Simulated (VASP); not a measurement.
# Na5Os3 (Im-3m) in VASP: a series of runs

The runs below take Na5Os3 through single point, with PBE.

Program: VASP 6.6.1. These are calculated values, not measurements. Logs are shortened: lines on timing, memory, paths and dates and some standing lists are left out, and cuts for length are marked.

### 1 The cell of the first run

It takes space group Im-3m (No. 229, cubic). Conventional cell: a = 6.575 Å, b = 6.575 Å, c = 6.575 Å, α = 90.00°, β = 90.00°, γ = 90.00°. Within 3.8 Å of Na (site symmetry m-3m) lie 8 Na at 2.85 Å and 6 Os at 3.29 Å. Within 3.8 Å of Na (site symmetry -3m) lie 8 Na at 2.85 to 3.29 Å and 6 Os at 2.85 Å. Within 3.8 Å of Os (site symmetry 4/mmm) lie 10 Na at 2.85 to 3.29 Å and 4 Os at 3.29 Å.

The cell was generated, and may not be a known phase.

### 2 Single point, PBE, collinear spin

File INCAR:

```
SYSTEM = Na5Os3
ALGO = Normal
EDIFF = 1E-6
ENCUT = 600
GGA = PE
GGA_COMPAT = .FALSE.
ISIF = 2
ISMEAR = 0
ISPIN = 2
LASPH = .TRUE.
LCHARG = .FALSE.
LMAXMIX = 4
LORBIT = 11
LREAL = .FALSE.
LWAVE = .FALSE.
MAGMOM = 0 0 0 0 0 1 1 1
NBANDS = 44
NELM = 200
PREC = Accurate
SIGMA = 0.1
```

File KPOINTS:

```
k-points
0
G
  4 4 4
  0 0 0
```

File POSCAR:

```
Na5Os3
1.0
   -3.2875951900      3.2875951900      3.2875951900
    3.2875951900     -3.2875951900      3.2875951900
    3.2875951900      3.2875951900     -3.2875951900
Na Os
5 3
Direct
    0.0000000000      0.0000000000      0.0000000000
    0.0000000000      0.0000000000      0.5000000000
    0.0000000000      0.5000000000      0.0000000000
    0.5000000000      0.0000000000      0.0000000000
    0.5000000000      0.5000000000      0.5000000000
    0.0000000000      0.5000000000      0.5000000000
    0.5000000000      0.5000000000      0.0000000000
    0.5000000000      0.0000000000      0.5000000000
```

Potentials or basis: VASP PAW PBE potentials, release 64 (Na_pv, Os).

The run is started by

```bash
> cat potpaw_PBE.64/Na_pv/POTCAR potpaw_PBE.64/Os/POTCAR > POTCAR
> mpirun -np 1 vasp_std > vasp.out
```

OUTCAR:

```text
SYSTEM = Na5Os3
   EDIFF = 1E-6
   ENCUT = 600
   GGA = PE
   ISIF = 2
   ISMEAR = 0
   ISPIN = 2
   LASPH = .TRUE.
   LORBIT = 11
   LREAL = .FALSE.
   NELM = 200
   PREC = Accurate

 ion  position               nearest neighbor table
   1  0.000  0.000  0.000-
   2  0.000  0.000  0.500-   6 2.85   7 2.85   8 2.85   6 2.85   8 2.85   7 2.85
   3  0.000  0.500  0.000-   6 2.85   7 2.85   8 2.85   6 2.85   7 2.85   8 2.85
   4  0.500  0.000  0.000-   6 2.85   7 2.85   8 2.85   8 2.85   7 2.85   6 2.85
   5  0.500  0.500  0.500-   6 2.85   7 2.85   8 2.85   7 2.85   8 2.85   6 2.85
   6  0.000  0.500  0.500-   2 2.85   3 2.85   4 2.85   5 2.85   3 2.85   2 2.85   5 2.85   4 2.85
                             7 3.29   7 3.29   8 3.29   8 3.29
   7  0.500  0.500  0.000-   2 2.85   3 2.85   4 2.85   5 2.85   5 2.85   4 2.85   3 2.85   2 2.85
                             8 3.29   6 3.29   6 3.29   8 3.29
   8  0.500  0.000  0.500-   2 2.85   3 2.85   4 2.85   5 2.85   4 2.85   5 2.85   2 2.85   3 2.85
                             7 3.29   6 3.29   6 3.29   7 3.29

  LATTYP: Found a body centered cubic cell.
 ALAT       =     6.5751903800

  Lattice vectors:

 A1 = (  -3.2875951900,   3.2875951900,   3.2875951900)
 A2 = (   3.2875951900,  -3.2875951900,   3.2875951900)
 A3 = (   3.2875951900,   3.2875951900,  -3.2875951900)

Analysis of symmetry for initial positions (statically):
=====================================================================
 Subroutine PRICEL returns:
 Original cell was already a primitive cell.

 Routine SETGRP: Setting up the symmetry group for a
 body centered cubic supercell.

 Subroutine GETGRP returns: Found 48 space group operations
 (whereof 48 operations were pure point group operations)
 out of a pool of 48 trial point group operations.

The static configuration has the point symmetry O_h .

Analysis of symmetry for dynamics (positions and initial velocities):
=====================================================================
 Subroutine PRICEL returns:
 Original cell was already a primitive cell.

 Routine SETGRP: Setting up the symmetry group for a
 body centered cubic supercell.

 Subroutine GETGRP returns: Found 48 space group operations
 (whereof 48 operations were pure point group operations)
 out of a pool of 48 trial point group operations.

The dynamic configuration has the point symmetry O_h .

Analysis of structural, dynamic, and magnetic symmetry:
=====================================================================
 Subroutine PRICEL returns:
 Original cell was already a primitive cell.

 Routine SETGRP: Setting up the symmetry group for a
 body centered cubic supercell.

 Subroutine GETGRP returns: Found 48 space group operations
 (whereof 48 operations were pure point group operations)
 out of a pool of 48 trial point group operations.

The overall configuration has the point symmetry O_h .

 Subroutine INISYM returns: Found 48 space group operations
 (whereof 48 operations are pure point group operations),
 and found     1 'primitive' translations

----------------------------------------------------------------------------------------

                                     Primitive cell

  volume of cell :     142.1330

  direct lattice vectors                    reciprocal lattice vectors
    -3.287595190  3.287595190  3.287595190     0.000000000  0.152086851  0.152086851
     3.287595190 -3.287595190  3.287595190     0.152086851  0.000000000  0.152086851
     3.287595190  3.287595190 -3.287595190     0.152086851  0.152086851  0.000000000

  length of vectors
     5.694281904  5.694281904  5.694281904     0.215083287  0.215083287  0.215083287

  position of ions in fractional coordinates (direct lattice)
     0.000000000  0.000000000  0.000000000
     0.000000000  0.000000000  0.500000000
     0.000000000  0.500000000  0.000000000
     0.500000000  0.000000000  0.000000000
     0.500000000  0.500000000  0.500000000
     0.000000000  0.500000000  0.500000000
[... 51 lines left out ...]
   number of dos      NEDOS =    301   number of ions     NIONS =      8
   total plane-waves  NPLWV = 110592
   dimension x,y,z NGX =    48 NGY =   48 NGZ =   48
   dimension x,y,z NGXF=    96 NGYF=   96 NGZF=   96
   ions per type =               5   3
   NGX,Y,Z   is equivalent  to a cutoff of  14.01, 14.01, 14.01 a.u.
   NGXF,Y,Z  is equivalent  to a cutoff of  28.03, 28.03, 28.03 a.u.
 SYSTEM =  Na5Os3
   PREC   = accura    normal or accurate (medium, high low for compatibility)
   ISTART =      0    job   : 0-new  1-cont  2-samecut
   ICHARG =      2    charge: 1-file 2-atom 10-const
   ISPIN  =      2    spin polarized calculation?
   LNONCOLLINEAR =      F non collinear calculations
   LSORBIT =      F    spin-orbit coupling
   LASPH  =      T    aspherical Exc in radial PAW
   ENCUT  =  600.0 eV  44.10 Ry    6.64 a.u.  11.37 11.37 11.37*2*pi/ulx,y,z
   NELM   =    200;   NELMIN=  2; NELMDL= -5     # of ELM steps
   EDIFF  = 0.1E-05   stopping-criterion for ELM
   LREAL  =      F    real-space projection
   EDIFFG = 0.1E-04   stopping-criterion for IOM
   NSW    =      0    number of steps for IOM
   IBRION =     -1    ionic relax: 0-MD 1-quasi-New 2-CG
   NFREE  =      0    steps in history (QN), initial steepest desc. (CG)
   ISIF   =      2    stress and relaxation
   ISYM   =      2    0-nonsym 1-usesym 2-fastsym
   POTIM  = 0.5000    time-step for ionic-motion
   TEBEG  =    0.0;   TEEND  =   0.0 temperature during run
   PSTRESS=    0.0 pullay stress
   NELECT =      59.0000    total number of electrons
   NUPDOWN=      -1.0000    fix difference up-down
   EMIN   =  10.00;   EMAX   =-10.00  energy-range for DOS
   EFERMI =   0.00;   METHOD = LEGACY
   ISMEAR =     0;   SIGMA  =   0.10  broadening in eV -4-tet -1-fermi 0-gaus
   EFERMI_NEDOS =   21; number of points for ismear=-14 and -15
   IALGO  =     38    algorithm
   IMIX   =      4    mixing-type and parameters
     AMIX     =   0.40;   BMIX     =  1.00
     AMIX_MAG =   1.60;   BMIX_MAG =  1.00
  volume/ion in A,a.u.               =      17.77       119.90
  Fermi-wavevector in a.u.,A,eV,Ry     =   1.221220  2.307771 20.291427  1.491378
  Thomas-Fermi vector in A             =   2.356410
   LORBIT       =     11    0 simple, 1 ext, 2 COOP (PROOUT), +10 PAW based schemes
   GGA     = PE    functional components
   LHFCALC =     F    Hartree Fock is set to
   AEXX    =    0.0000 exact exchange contribution
   IVDW    =     0    specifies the selected vdW correction
   LEPSILON=     F    determine dielectric tensor
   LRPA    =     F    only Hartree local field effects (RPA)
 spin polarized calculation
 Gauss-broadening in eV      SIGMA  =   0.10
  energy-cutoff  :      600.00
  volume of cell :      142.13
 maximum number of plane-waves:      4765
 NGX is ok and might be reduce to    48

 number of electron      59.0000028 magnetization       5.6305136

 Free energy of the ion-electron system (eV)
  ---------------------------------------------------
  ext. energy  EPLUGINS =         0.00000000
  ---------------------------------------------------
  free energy    TOTEN  =       -28.10502049 eV

  energy without entropy =      -28.07957766  energy(sigma->0) =      -28.09229907

 E-fermi :   3.2676     XC(G=0): -10.2546

 val. band max:        3.2407720525   @ k =   0.2500   0.2500   0.2500
 cond. band min:       3.2849134789   @ k =   0.2500   0.0000   0.0000
 fundamental gap:      0.0441414264
 Fermi energy:         3.2675931683

 spin component 1

 k-point     1 :       0.0000    0.0000    0.0000
  band No.  band energies     occupation
      1     -21.0917      1.00000
      2     -21.0917      1.00000
      3     -21.0917      1.00000
      4     -19.6907      1.00000
      5     -19.6907      1.00000
      6     -19.6907      1.00000
[... 341 lines left out ...]
     40      10.4981      0.00000
     41      12.4636      0.00000
 Fermi energy:         3.2675931683

 spin component 2

 k-point     1 :       0.0000    0.0000    0.0000
  band No.  band energies     occupation
      1     -21.1093      1.00000
      2     -21.1093      1.00000
      3     -21.1093      1.00000
      4     -19.6980      1.00000
      5     -19.6980      1.00000
      6     -19.6980      1.00000
[... 341 lines left out ...]
     40      11.0665      0.00000
     41      12.6058      0.00000
 [bands above 41 left out]

------------------------ aborting loop because EDIFF is reached ----------------------------------------

  FORCE on cell =-STRESS in cart. coord.  units (eV):
  Direction    XX          YY          ZZ          XY          YZ          ZX
  --------------------------------------------------------------------------------------
  -------------------------------------------------------------------------------------
  Total        4.3935238      4.3935238      4.3935238      0.0000000      0.0000000     -0.0000000
  in kB       49.5254654     49.5254654     49.5254654      0.0000000      0.0000000     -0.0000000
  external PRESSURE =      49.5254654 kB  Pullay stress =       0.0000000 kB

 VOLUME and BASIS-vectors are now :
 -----------------------------------------------------------------------------
  energy-cutoff  :      600.00
  volume of cell :      142.13
      direct lattice vectors                 reciprocal lattice vectors
    -3.287595190  3.287595190  3.287595190     0.000000000  0.152086851  0.152086851
     3.287595190 -3.287595190  3.287595190     0.152086851  0.000000000  0.152086851
     3.287595190  3.287595190 -3.287595190     0.152086851  0.152086851  0.000000000

 POSITION                                       TOTAL-FORCE (eV/Angst)
 -----------------------------------------------------------------------------------
      0.00000      0.00000      0.00000        -0.000000      0.000000     -0.000000
      1.64380      1.64380     -1.64380        -0.000000     -0.000000     -0.000000
      1.64380     -1.64380      1.64380        -0.000000     -0.000000     -0.000000
     -1.64380      1.64380      1.64380         0.000000      0.000000     -0.000000
      1.64380      1.64380      1.64380         0.000000     -0.000000      0.000000
      3.28760      0.00000      0.00000         0.000000      0.000000      0.000000
      0.00000      0.00000      3.28760         0.000000     -0.000000      0.000000
      0.00000      3.28760      0.00000        -0.000000     -0.000000      0.000000
 -----------------------------------------------------------------------------------
    total drift:                                0.000000      0.000000     -0.000000

  FREE ENERGIE OF THE ION-ELECTRON SYSTEM (eV)
  ---------------------------------------------------
  free  energy   TOTEN  =       -28.1050204870 eV

  energy  without entropy=      -28.0795776591  energy(sigma->0) =      -28.09229907

 total charge

# of ion       s       p       d       tot
------------------------------------------
    1        0.106   5.996   0.000   6.102
    2        0.145   6.029   0.000   6.174
    3        0.145   6.029   0.000   6.174
    4        0.145   6.029   0.000   6.174
    5        0.145   6.029   0.000   6.174
    6        0.623   0.204   5.925   6.751
    7        0.623   0.204   5.925   6.751
    8        0.623   0.204   5.925   6.751
--------------------------------------------------
tot          2.554  30.723  17.775  51.051

 magnetization (x)

# of ion       s       p       d       tot
------------------------------------------
    1       -0.011  -0.009   0.000  -0.020
    2       -0.012   0.004   0.000  -0.008
    3       -0.012   0.004   0.000  -0.008
    4       -0.012   0.004   0.000  -0.008
    5       -0.012   0.004   0.000  -0.008
    6        0.043   0.014   1.748   1.805
    7        0.043   0.014   1.748   1.805
    8        0.043   0.014   1.748   1.805
--------------------------------------------------
tot          0.068   0.048   5.245   5.361
```

It took 4.8 min on 1 thread of Intel Xeon 8259CL, shared host; peak memory 0.45 GiB.

What came out:

```
Free energy                                           : -28.1050 eV
Pressure                                              : 5.0 GPa
Net moment                                            : 5.63 μB per cell
Site moments                                          : Na -0.02, -0.01 (each value once); Os +1.80 μB
Valence electrons inside the program's atomic spheres : Na 6.10, 6.17 (each value once); Os 6.75
```

Caveat: the cell stands under pressure; spin-orbit coupling is left out, which moves the levels of the heavy elements.

### 3 Single point, PBE, collinear spin

This run uses another cell than the first one, of 19.16 Å³/atom.

File INCAR:

```
PREC = Accurate
ENCUT = 600
EDIFF = 1E-6
ISMEAR = 0
SIGMA = 0.2
LREAL = F
LASPH = T
NELM = 200
ALGO = Normal
ISIF = 2
LWAVE = F
LCHARG = F
ISPIN = 2
MAGMOM = 0 0 0 0 0 1.73 1.73 1.73
LORBIT = 11
LMAXMIX = 4
GGA = PE
NBANDS = 44
GGA_COMPAT = F
```

File KPOINTS:

```
Automatic mesh
0
Gamma
  4 4 4
```

File POSCAR:

```
Na5Os3
1.0
   -3.3713094996      3.3713094996      3.3713094996
    3.3713094996     -3.3713094996      3.3713094996
    3.3713094996      3.3713094996     -3.3713094996
Na Os
5 3
Direct
    0.0000000000      0.0000000000      0.0000000000
    1.0000000000      1.0000000000      0.5000000000
    0.0000000000      0.5000000000      1.0000000000
    0.5000000000      0.0000000000      0.0000000000
    0.5000000000      0.5000000000      0.5000000000
    0.0000000000      0.5000000000      0.5000000000
    0.5000000000      0.5000000000      0.0000000000
    0.5000000000      0.0000000000      0.5000000000
```

Potentials or basis: VASP PAW PBE potentials, release 64 (Na_pv, Os).

The run is started by

```bash
> cat potpaw_PBE.64/Na_pv/POTCAR potpaw_PBE.64/Os/POTCAR > POTCAR
> mpirun -np 1 vasp_std > vasp.out
```

It took 3.8 min on 1 thread of Intel Xeon 8259CL, shared host; peak memory 0.44 GiB.

The run converged. Its results:

```
Free energy                                           : -28.3218 eV
Pressure                                              : 0.4 GPa
Net moment                                            : 5.58 μB per cell
Site moments                                          : Na -0.02, -0.01 (each value once); Os +1.80 μB
Valence electrons inside the program's atomic spheres : Na 6.09, 6.15 (each value once); Os 6.68
```

Levels at points of the mesh, in eV from the Fermi level:
Spin up:
```tsv
k point	band 29	band 30	band 31	band 32	band 33	band 34	band 35	band 36
(0.00, 0.00, 0.00)	-0.54	-0.54	0.77	1.65	1.65	1.65	2.07	2.07
(0.50, 0.00, 0.00)	-1.07	-1.04	-0.68	-0.67	0.99	1.46	1.53	2.27
(0.50, 0.50, 0.50)	-0.66	-0.66	-0.48	-0.48	-0.48	1.06	1.06	2.04
```
Spin down:
```
           k point  band 24  band 25  band 26  band 27  band 28  band 29  band 30  band 31
(0.00, 0.00, 0.00)    -0.46     0.32     0.32     0.32     0.85     0.85     0.85     1.79
(0.50, 0.00, 0.00)    -0.65    -0.60    -0.32    -0.32    -0.06     0.03     0.18     0.69
(0.50, 0.50, 0.50)    -0.55    -0.55    -0.28    -0.27     0.24     0.24     0.24     0.90
```

Caveat: spin-orbit coupling is left out, which moves the levels of the heavy elements.
